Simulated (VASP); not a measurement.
Set up this calculation in VASP 6.6.1, as the native input.

- Task: single point
- Functional: PBE-based screened hybrid with 15 % exact exchange
- Potentials or basis: VASP PAW PBE potentials, release 64 (K_sv, F)
- Cutoff: 520 eV
- k mesh: 4 × 4 × 4
- Occupations: gaussian, width 0.01 eV
- Spin: no spin polarisation
- Dipole correction: no
- Grid for exact exchange (PRECFOCK): Normal
- Share of exact exchange: 0.15
- Further INCAR settings: ALGO = Normal; EDIFF = 1e-06; NBANDS = 15
- Screening parameter: 0.2078 1/Å

KF:

```
CELL_PARAMETERS angstrom
3.17887 0.00000 0.00000
0.00000 3.17887 0.00000
0.00000 0.00000 3.17887
ATOMIC_POSITIONS crystal
K 0.00000 0.00000 0.00000
F 0.50000 0.50000 0.50000
```

The input as run:

POSCAR

```
KF
1.0
    3.1788707423      0.0000000000      0.0000000000
    0.0000000000      3.1788707423      0.0000000000
    0.0000000000      0.0000000000      3.1788707423
K F
1 1
Direct
    0.0000000000      0.0000000000      0.0000000000
    0.5000000000      0.5000000000      0.5000000000
```

INCAR.step1

```
PREC = Accurate
ENCUT = 520
EDIFF = 1E-5
ISMEAR = 0
SIGMA = 0.01
LREAL = F
LASPH = T
NELM = 100
ALGO = Normal
ISIF = 2
LWAVE = T
NBANDS = 15
GGA = PE
```

INCAR.step2

```
PREC = Accurate
ENCUT = 520
EDIFF = 1E-6
ISMEAR = 0
SIGMA = 0.01
LREAL = F
LASPH = T
NELM = 100
ALGO = Normal
ISIF = 2
LWAVE = F
LCHARG = T
GGA = PE
LHFCALC = T
AEXX = 0.15
HFSCREEN = 0.2078
PRECFOCK = Normal
LELF = T
LVHAR = T
NBANDS = 15
ISTART = 1
```

KPOINTS

```
Automatic mesh
0
Gamma
  4 4 4
```

Potentials or basis: VASP PAW PBE potentials, release 64 (K_sv, F).

Launch:

```bash
$ cat potpaw_PBE.64/K_sv/POTCAR potpaw_PBE.64/F/POTCAR > POTCAR
$ cp INCAR.step1 INCAR
$ mpirun -np 1 vasp_std > vasp.out
$ cp INCAR.step2 INCAR
$ mpirun -np 1 vasp_std > vasp.out
```

Results of the run:

The pressure is 2.2 GPa. The band gap on the k mesh is 8.05 eV (least direct gap 8.08 eV).

Caveat: the k points lie up to 0.49 Å⁻¹ apart; the structure was generated, so it needn't be the stable form of KF; the PAW data sets were made with another functional, which shifts forces and pressure a little.

Run time: 2.5 min on 1 thread of AMD EPYC 7R13 Processor (Zen 3), with other jobs on the host, peak memory 0.21 GiB.
